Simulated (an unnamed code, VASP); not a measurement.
**Two plane-wave programs on SnO2**

Contents of INCAR:

```
SYSTEM = SnO2
PREC     = Accurate       ! precision mode
ENCUT    = 520            ! plane-wave cutoff, eV
EDIFF    = 1E-7           ! SCF threshold, eV
ISMEAR   = 0              ! smearing method
SIGMA    = 0.05           ! smearing width, eV
LREAL    = .FALSE.        ! projectors in reciprocal space
LASPH    = .TRUE.         ! aspherical terms in the spheres
NELM     = 60             ! most SCF steps
ALGO     = Normal         ! electronic algorithm
ISIF     = 2              ! what is computed and relaxed
LWAVE    = .FALSE.        ! write WAVECAR
LCHARG   = .FALSE.        ! write CHGCAR
GGA      = PE             ! functional
NBANDS   = 35             ! bands
```

File KPOINTS:

```
regular mesh
0
G
  6 6 8
  0 0 0
```

File POSCAR:

```
SnO2
1.0
    4.9639256357      0.0000000000      0.0000000000
    0.0000000000      4.9639396849      0.0000000000
    0.0000000000      0.0000000000      3.0627421172
Sn O
2 4
Direct
    0.5000000000      0.5000000000      0.5000000000
    0.0000000000      0.0000000000      0.0000000000
    0.3065724418      0.3066303342      0.0000000000
    0.8065724418      0.1933696658      0.5000000000
    0.1934275582      0.8066303342      0.5000000000
    0.6934275582      0.6933696658      0.0000000000
```

Input for the unnamed code:

```yaml
crystal:
  lattice:
    - [4.9639256357, 0.0, 0.0]
    - [0.0, 4.9639396849, 0.0]
    - [0.0, 0.0, 3.0627421172]
  atoms:
    - { symbol: Sn, position: [0.5, 0.5, 0.5] }
    - { symbol: Sn, position: [0.0, 0.0, 0.0] }
    - { symbol: O, position: [0.3065724418, 0.3066303342, 0.0] }
    - { symbol: O, position: [0.8065724418, 0.1933696658, 0.5] }
    - { symbol: O, position: [0.1934275582, 0.8066303342, 0.5] }
    - { symbol: O, position: [0.6934275582, 0.6933696658, 0.0] }
basis:
  ecutwfc: 520.0
kpoints:
  mp_grid: { grid: [6, 6, 8] }
hamiltonian:
  xc: pbe
  pseudopotentials: { kind: paw, paw: { folder: soft_1 } }
scf:
  occupations: { method: gaussian, width: 0.05 }
output:
  forces: true
  stress: true
  eigenvalues: true
```

Alike in both runs: task single point; functional PBE; k mesh 6 × 6 × 8; occupations gaussian, width 0.05 eV; no spin polarisation.

|  | VASP | unnamed code |
| --- | --- | --- |
| version | VASP 6.6.1 | unnamed code |
| potentials or method | VASP PAW PBE potentials, release 64 (Sn_d, O) | scalar-relativistic, plane waves, PAW |
| plane-wave cutoff (eV) | 520 | 520 |
| valence electrons in the cell | 52 | 52 |

|  | VASP | unnamed code | unnamed code less VASP |
| --- | --- | --- | --- |
| gap on the k mesh at the Fermi level (eV) | 1.01 | 1.02 | +0.015 |
| least direct gap on the mesh (eV) | 1.01 | 1.02 | +0.015 |
| pressure (GPa) | 4.7 | 4.1 | -0.63 |
| traceless stress, the component that is largest in VASP (GPa) | 12.68 | 12.35 | -0.322 |
| rms of the force components (eV/Å) | 0.093 | 0.072 | -0.0215 |

Atom by atom the forces differ by 0.021 eV/Å (rms over components).

Time and hardware:

- unnamed code: 2.7 s of wall time on 2 threads of an AMD EPYC 9R45 (Zen 5), started by `dft run input.yaml --threads 2 --pin off --max-ram 4096MiB --backend cpu --events-out ev --progress --plain --runs-dir out`.

Each time is that of a single run on a host shared with other jobs, which can slow it. A time includes anything else that the run computed. The unnamed code was a development build. These times show the scale of the cost.
